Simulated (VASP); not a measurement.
# MgO (Fm-3m) in VASP: elastic constants with PBE+D3(BJ)

Aim: the elastic constants of MgO with PBE+D3(BJ).

All numbers are computed with VASP 6.6.1; they aren't measurements. Logs are shortened: lines on timing, memory, paths and dates and some standing lists are left out, and cuts for length are marked.

**1. The cell of the first run**

Symmetry: Fm-3m, No. 225, cubic system. Conventional cell: a = 4.208 Å, b = 4.208 Å, c = 4.208 Å, α = 90.00°, β = 90.00°, γ = 90.00°. Within 2.8 Å of Mg (site symmetry m-3m) lie 6 O at 2.10 Å. O (site symmetry m-3m) has 6 Mg at 2.10 Å within 2.8 Å.

**2. Elastic constants, PBE+D3(BJ)**

INCAR reads:

```
PREC = Accurate
ENCUT = 600
EDIFF = 1E-8
ISMEAR = 0
SIGMA = 0.01
LREAL = F
LASPH = T
NELM = 120
ALGO = Normal
ISIF = 3
LWAVE = F
LCHARG = T
GGA = PE
IVDW = 12
IBRION = 6
NFREE = 2
POTIM = 0.015
NSW = 1
GGA_COMPAT = F
```

KPOINTS reads:

```
Automatic mesh
0
Gamma
  10 10 10
```

POSCAR reads:

```
MgO
1.0
    0.0000000000      2.1038300537      2.1038300537
    2.1038300537      0.0000000000      2.1038300537
    2.1038300537      2.1038300537      0.0000000000
Mg O
1 1
Direct
    0.0000000000      0.0000000000      0.0000000000
    0.5000000000      0.5000000000      0.5000000000
```

Potentials or basis: VASP PAW PBE potentials, release 64 (Mg, O).

The run is started by

```bash
$ cat potpaw_PBE.64/Mg/POTCAR potpaw_PBE.64/O/POTCAR > POTCAR
$ mpirun -np 1 vasp_std > vasp.out
```

OUTCAR:

```text
PREC = Accurate
   ENCUT = 600
   EDIFF = 1E-8
   ISMEAR = 0
   LREAL = F
   LASPH = T
   NELM = 120
   ISIF = 3
   GGA = PE
   IVDW = 12
   IBRION = 6
   NFREE = 2
   POTIM = 0.015
   NSW = 1
 IVDW          = 12

 ion  position               nearest neighbor table
   1  0.000  0.000  0.000-   2 2.10   2 2.10   2 2.10   2 2.10   2 2.10   2 2.10
   2  0.500  0.500  0.500-   1 2.10   1 2.10   1 2.10   1 2.10   1 2.10   1 2.10

  LATTYP: Found a face centered cubic cell.
 ALAT       =     4.2076601074

  Lattice vectors:

 A1 = (   0.0000000000,   2.1038300537,   2.1038300537)
 A2 = (   2.1038300537,   0.0000000000,   2.1038300537)
 A3 = (   2.1038300537,   2.1038300537,   0.0000000000)

Analysis of symmetry for initial positions (statically):
=====================================================================
 Subroutine PRICEL returns:
 Original cell was already a primitive cell.

 Routine SETGRP: Setting up the symmetry group for a
 face centered cubic supercell.

 Subroutine GETGRP returns: Found 48 space group operations
 (whereof 48 operations were pure point group operations)
 out of a pool of 48 trial point group operations.

The static configuration has the point symmetry O_h .

Analysis of symmetry for dynamics (positions and initial velocities):
=====================================================================
 Subroutine PRICEL returns:
 Original cell was already a primitive cell.

 Routine SETGRP: Setting up the symmetry group for a
 face centered cubic supercell.

 Subroutine GETGRP returns: Found 48 space group operations
 (whereof 48 operations were pure point group operations)
 out of a pool of 48 trial point group operations.

The dynamic configuration has the point symmetry O_h .

 Subroutine INISYM returns: Found 48 space group operations
 (whereof 48 operations are pure point group operations),
 and found     1 'primitive' translations

----------------------------------------------------------------------------------------

                                     Primitive cell

  volume of cell :      18.6235

  direct lattice vectors                    reciprocal lattice vectors
     0.000000000  2.103830054  2.103830054    -0.237661782  0.237661782  0.237661782
     2.103830054  0.000000000  2.103830054     0.237661782 -0.237661782  0.237661782
     2.103830054  2.103830054  0.000000000     0.237661782  0.237661782 -0.237661782

  length of vectors
     2.975264995  2.975264995  2.975264995     0.411642282  0.411642282  0.411642282

  position of ions in fractional coordinates (direct lattice)
     0.000000000  0.000000000  0.000000000
     0.500000000  0.500000000  0.500000000

  ion indices of the primitive-cell ions
   primitive index   ion index
                 1           1
                 2           2

----------------------------------------------------------------------------------------

 KPOINTS: Automatic mesh

Automatic generation of k-mesh.
 Grid dimensions read from file:
 generate k-points for:   10   10   10

 Generating k-lattice:

  Cartesian coordinates                     Fractional coordinates (reciprocal lattice)
    -0.023766178  0.023766178  0.023766178     0.100000000  0.000000000  0.000000000
     0.023766178 -0.023766178  0.023766178     0.000000000  0.100000000  0.000000000
     0.023766178  0.023766178 -0.023766178     0.000000000  0.000000000  0.100000000

  Length of vectors
     0.041164228  0.041164228  0.041164228

  Shift w.r.t. Gamma in fractional coordinates (k-lattice)
     0.000000000  0.000000000  0.000000000

 Subroutine IBZKPT returns following result:
 ===========================================

 Found     47 irreducible k-points:

 Following reciprocal coordinates:
            Coordinates               Weight
  0.000000  0.000000  0.000000      1.000000
  0.100000  0.000000  0.000000      8.000000
  0.200000  0.000000  0.000000      8.000000
  0.300000  0.000000  0.000000      8.000000
  0.400000  0.000000  0.000000      8.000000
  0.500000  0.000000  0.000000      4.000000
[... 16 lines left out ...]
  0.300000  0.300000  0.000000      6.000000
  0.400000  0.300000  0.000000     24.000000
 [... further k-points ...]
   k-points           NKPTS =     47   k-points in BZ     NKDIM =     47   number of bands    NBANDS=      8
   number of dos      NEDOS =    301   number of ions     NIONS =      2
   total plane-waves  NPLWV =  13824
   dimension x,y,z NGX =    24 NGY =   24 NGZ =   24
   dimension x,y,z NGXF=    48 NGYF=   48 NGZF=   48
   ions per type =               1   1
   NGX,Y,Z   is equivalent  to a cutoff of  13.41, 13.41, 13.41 a.u.
   NGXF,Y,Z  is equivalent  to a cutoff of  26.82, 26.82, 26.82 a.u.
 SYSTEM =  unknown system
   PREC   = accura    normal or accurate (medium, high low for compatibility)
   ISTART =      0    job   : 0-new  1-cont  2-samecut
   ICHARG =      2    charge: 1-file 2-atom 10-const
   ISPIN  =      1    spin polarized calculation?
   LNONCOLLINEAR =      F non collinear calculations
   LSORBIT =      F    spin-orbit coupling
   LASPH  =      T    aspherical Exc in radial PAW
   ENCUT  =  600.0 eV  44.10 Ry    6.64 a.u.   5.94  5.94  5.94*2*pi/ulx,y,z
   NELM   =    120;   NELMIN=  2; NELMDL= -5     # of ELM steps
   EDIFF  = 0.1E-07   stopping-criterion for ELM
   LREAL  =      F    real-space projection
   EDIFFG = 0.1E-06   stopping-criterion for IOM
   NSW    =     61    number of steps for IOM
   IBRION =      6    ionic relax: 0-MD 1-quasi-New 2-CG
   NFREE  =      2    steps in history (QN), initial steepest desc. (CG)
   ISIF   =      3    stress and relaxation
   ISYM   =      2    0-nonsym 1-usesym 2-fastsym
   POTIM  = 0.0150    time-step for ionic-motion
   TEBEG  =    0.0;   TEEND  =   0.0 temperature during run
   PSTRESS=    0.0 pullay stress
   NELECT =       8.0000    total number of electrons
   NUPDOWN=      -1.0000    fix difference up-down
   EMIN   =  10.00;   EMAX   =-10.00  energy-range for DOS
   EFERMI =   0.00;   METHOD = LEGACY
   ISMEAR =     0;   SIGMA  =   0.01  broadening in eV -4-tet -1-fermi 0-gaus
   EFERMI_NEDOS =   21; number of points for ismear=-14 and -15
   IALGO  =     38    algorithm
   IMIX   =      4    mixing-type and parameters
     AMIX     =   0.40;   BMIX     =  1.00
     AMIX_MAG =   1.60;   BMIX_MAG =  1.00
  volume/ion in A,a.u.               =       9.31        62.84
  Fermi-wavevector in a.u.,A,eV,Ry     =   1.235239  2.334262 20.759964  1.525814
  Thomas-Fermi vector in A             =   2.369896
   LORBIT       =      0    0 simple, 1 ext, 2 COOP (PROOUT), +10 PAW based schemes
   GGA     = PE    functional components
   LHFCALC =     F    Hartree Fock is set to
   AEXX    =    0.0000 exact exchange contribution
   IVDW    =    12    specifies the selected vdW correction
   LEPSILON=     F    determine dielectric tensor
   LRPA    =     F    only Hartree local field effects (RPA)
 finite differences with symmetry
 non-spin polarized calculation
 Gauss-broadening in eV      SIGMA  =   0.01
  energy-cutoff  :      600.00
  volume of cell :       18.62
 maximum number of plane-waves:       636
   NGX = 11   NGY = 11   NGZ = 11

--------------------------------------- Ionic step        1  -------------------------------------------

 number of electron       8.0000005 magnetization

 Free energy of the ion-electron system (eV)
  ---------------------------------------------------
  ext. energy  EPLUGINS =         0.00000000
  ---------------------------------------------------
  free energy    TOTEN  =       -11.90732867 eV

  energy without entropy =      -11.90732867  energy(sigma->0) =      -11.90732867

------------------------ aborting loop because EDIFF is reached ----------------------------------------

 Edisp (eV)   -0.58811

 E8    (eV) :    -0.2303
[... 105 lines left out ...]
  FREE ENERGIE OF THE ION-ELECTRON SYSTEM (eV)
  ---------------------------------------------------
  free  energy   TOTEN  =       -12.4929477292 eV

  energy  without entropy=      -12.4929477292  energy(sigma->0) =      -12.49294773

[... ionic steps 4 to 14 ...]

--------------------------------------- Ionic step       15  -------------------------------------------

 number of electron       8.0000005 magnetization

------------------------ aborting loop because EDIFF is reached ----------------------------------------
[... 75 lines left out ...]
--------------------------------------- Ionic step       17  -------------------------------------------

 number of electron       8.0000002 magnetization

 Free energy of the ion-electron system (eV)
  ---------------------------------------------------
  ext. energy  EPLUGINS =         0.00000000
  ---------------------------------------------------
  free energy    TOTEN  =       -11.90669243 eV

  energy without entropy =      -11.90669243  energy(sigma->0) =      -11.90669243

 E-fermi :   3.3142     XC(G=0): -11.0930

 val. band max:        3.2081693496   @ k =   0.0000   0.0000   0.0000
 cond. band min:       7.9665710670   @ k =   0.0000   0.0000   0.0000
 fundamental gap:      4.7584017174
 Fermi energy:         3.3141873221

 k-point     1 :       0.0000    0.0000    0.0000
  band No.  band energies     occupation
      1     -14.0703      2.00000
      2       3.2079      2.00000
      3       3.2082      2.00000
      4       3.2082      2.00000
      5       7.9666      0.00000
      6      19.0290      0.00000
      7      19.0295      0.00000
      8      19.0295      0.00000
[... 243 lines left out ...]
 k-point    24 :       0.4000    0.3000    0.0000
  band No.  band energies     occupation
      1     -12.8260      2.00000
      2      -0.3766      2.00000
      3       1.9010      2.00000
      4       2.1205      2.00000
      5      12.8118      0.00000
      6      13.4018      0.00000
      7      16.8445      0.00000
      8      21.4300      0.00000

 [... further k-points ...]

------------------------ aborting loop because EDIFF is reached ----------------------------------------

 Edisp (eV)   -0.58811

 E8    (eV) :    -0.2303
[... 25 lines left out ...]
  FREE ENERGIE OF THE ION-ELECTRON SYSTEM (eV)
  ---------------------------------------------------
  free  energy   TOTEN  =       -12.4948051283 eV

  energy  without entropy=      -12.4948051283  energy(sigma->0) =      -12.49480513

 INTERNAL STRAIN TENSORS FROM STRAINED CELLS
 ============================================

 INTERNAL STRAIN TENSOR FOR ION    1 for displacements in x,y,z  (eV/Angst):
          X           Y           Z          XY          YZ          ZX
  --------------------------------------------------------------------------------
  x     0.00000    -0.00000     0.00000     0.00000     0.00000     0.00000
  y    -0.00000     0.00000     0.00000    -0.00000    -0.00000     0.00000
  z    -0.00000     0.00000     0.00000     0.00000     0.00000    -0.00000

 INTERNAL STRAIN TENSORS FROM DISPLACED ATOMS
 ============================================

 INTERNAL STRAIN TENSOR FOR ION    1 for displacements in x,y,z  (eV/Angst):
          X           Y           Z          XY          YZ          ZX
  --------------------------------------------------------------------------------
  x     0.00000     0.00000     0.00000     0.00000     0.00000     0.00000
  y     0.00000     0.00000     0.00000     0.00000     0.00000     0.00000
  z     0.00000     0.00000     0.00000     0.00000     0.00000     0.00000

 INTERNAL STRAIN TENSOR FOR ION    2 for displacements in x,y,z  (eV/Angst):
          X           Y           Z          XY          YZ          ZX
  --------------------------------------------------------------------------------
  x     0.00000     0.00000     0.00000     0.00000     0.00000     0.00000
  y     0.00000     0.00000     0.00000     0.00000     0.00000     0.00000
  z     0.00000     0.00000     0.00000     0.00000     0.00000     0.00000

 Eigenvectors and eigenvalues of the dynamical matrix
 ----------------------------------------------------

   1 f  =   11.939639 THz    75.018963 2PiTHz  398.263481 cm-1    49.378356 meV
             X         Y         Z           dx          dy          dz
      0.000000  0.000000  0.000000    -0.629827    0.000000    0.000000
      2.103830  2.103830  2.103830     0.776735    0.000000    0.000000
[... 21 lines left out ...]
   6 f/i=    0.003545 THz     0.022273 2PiTHz    0.118241 cm-1     0.014660 meV
             X         Y         Z           dx          dy          dz
      0.000000  0.000000  0.000000     0.000000    0.075399   -0.773067
      2.103830  2.103830  2.103830     0.000000    0.061138   -0.626853

--------------------------------------------------------------------------------------------------------

 ELASTIC MODULI CONTR FROM IONIC RELAXATION (kBar)
 Direction    XX          YY          ZZ          XY          YZ          ZX
 --------------------------------------------------------------------------------
 XX           0.0000      0.0000      0.0000      0.0000      0.0000      0.0000
 YY           0.0000      0.0000      0.0000      0.0000      0.0000      0.0000
 ZZ           0.0000      0.0000      0.0000      0.0000      0.0000      0.0000
 XY           0.0000      0.0000      0.0000      0.0000      0.0000      0.0000
 YZ           0.0000      0.0000      0.0000      0.0000      0.0000      0.0000
 ZX           0.0000      0.0000      0.0000      0.0000      0.0000      0.0000
 --------------------------------------------------------------------------------

 TOTAL ELASTIC MODULI (kBar)
 Direction    XX          YY          ZZ          XY          YZ          ZX
 --------------------------------------------------------------------------------
 XX        3030.1612    874.5057    874.5057      0.0000     -0.0000      0.0000
 YY         874.5057   3030.1612    874.5057      0.0000      0.0000      0.0000
 ZZ         874.5057    874.5057   3030.1612      0.0000     -0.0000      0.0000
 XY           0.0000      0.0000      0.0000   1472.0084      0.0000     -0.0000
 YZ          -0.0000      0.0000     -0.0000      0.0000   1472.0084      0.0000
 ZX           0.0000      0.0000      0.0000     -0.0000      0.0000   1472.0084
 --------------------------------------------------------------------------------
```

Run time: 3.4 min. Hardware: 1 thread of Intel Xeon 8481C, shared host; peak memory 0.24 GiB.

What came out:

* Elastic constants C11, C12, C44: 302, 86, 147 GPa
* Voigt bulk modulus: 158 GPa
* Highest phonon frequency at Γ, LO-TO splitting left out: 398 cm⁻¹
* Dispersion energy per atom: -0.294 eV

Phonon frequencies in cm⁻¹ (negative: imaginary):
| q point | frequencies |
| --- | --- |
| (0.000, 0.000, 0.000) | 0 0 0 398 398 398 |

Elastic tensor in Voigt notation (GPa, in the Cartesian axes of the cell as first typed):
```
302  86  86   0   0   0
 86 302  86   0   0   0
 86  86 302   0   0   0
  0   0   0 147   0   0
  0   0   0   0 147   0
  0   0   0   0   0 147
```

Clamped-ion elastic tensor (GPa):
```
302  86  86   0   0   0
 86 302  86   0   0   0
 86  86 302   0   0   0
  0   0   0 147   0   0
  0   0   0   0 147   0
  0   0   0   0   0 147
```

Pressure term: the cell is under a tension of 0.97 GPa (a pressure of −0.97 GPa), the mean of the first three numbers on OUTCAR's first "in kB" line. VASP's IBRION = 6 tables leave the pressure out of the nine constants of the upper-left block (C11, C12, …, C33). This is a convention, and it matters only for a stressed cell: the moduli and the test of stability need the slopes of stress against strain, which include it. So 0.97 GPa was taken from those nine, and the others, such as C44, are unchanged. That makes C11 302 GPa in place of 303, and the Voigt bulk modulus 158 GPa in place of 159. The table in the OUTCAR excerpt is as VASP printed it.
